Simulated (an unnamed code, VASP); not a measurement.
**Two plane-wave programs on Pt**

```
Pt
1.0
     0.00000    2.03646    2.03646
     2.03646    0.00000    2.03646
     2.03646    2.03646    0.00000
Pt
1
Cartesian
  0.0000 0.0000 0.0000
```

Alike in both runs: functional PBE; k mesh 17 × 17 × 17; occupations fermi-dirac, width 1 eV; no spin polarisation.

The unnamed code relaxed the structure, and its values are those at the end. VASP's run is a single point on that final structure, the one shown.

|  | VASP | unnamed code |
| --- | --- | --- |
| version | VASP 6.6.1 | unnamed code |
| potentials or method | VASP PAW PBE potentials, release 64 (Pt) | plane-wave PAW DFT |
| plane-wave cutoff (eV) | 500 | 420 |
| valence electrons in the cell | 10 | 18 |

VASP gave:

```
pressure (GPa) : -0.4
```

Question: What did the unnamed code give for the same quantities?

Answer: Pressure (GPa): 0.0.

VASP's potentials hold 10 valence electrons a cell and the unnamed code's 18, so a difference there can come from the potentials and not from the codes.

Neither program's run includes spin-orbit coupling.

How long it took:

|  | unnamed code | VASP |
| --- | --- | --- |
| wall time | 1.9 s | not given |
| run on | 8 threads | 1 core |
| processor | Intel Xeon Platinum 8259CL (Skylake/Cascade Lake) | Intel Xeon 8259CL |
| launch command | `dft run input.yaml --threads 8 --pin off --max-ram 18841MiB --backend cpu --events-out ev --progress --plain --runs-dir out` | `mpirun -np 1 vasp_std > vasp.out` |

Each time is that of a single run on a host shared with other jobs, which can slow it. The unnamed code's time covers its whole relaxation, of 5 steps. The unnamed code was a development build. These times show the scale of the cost.
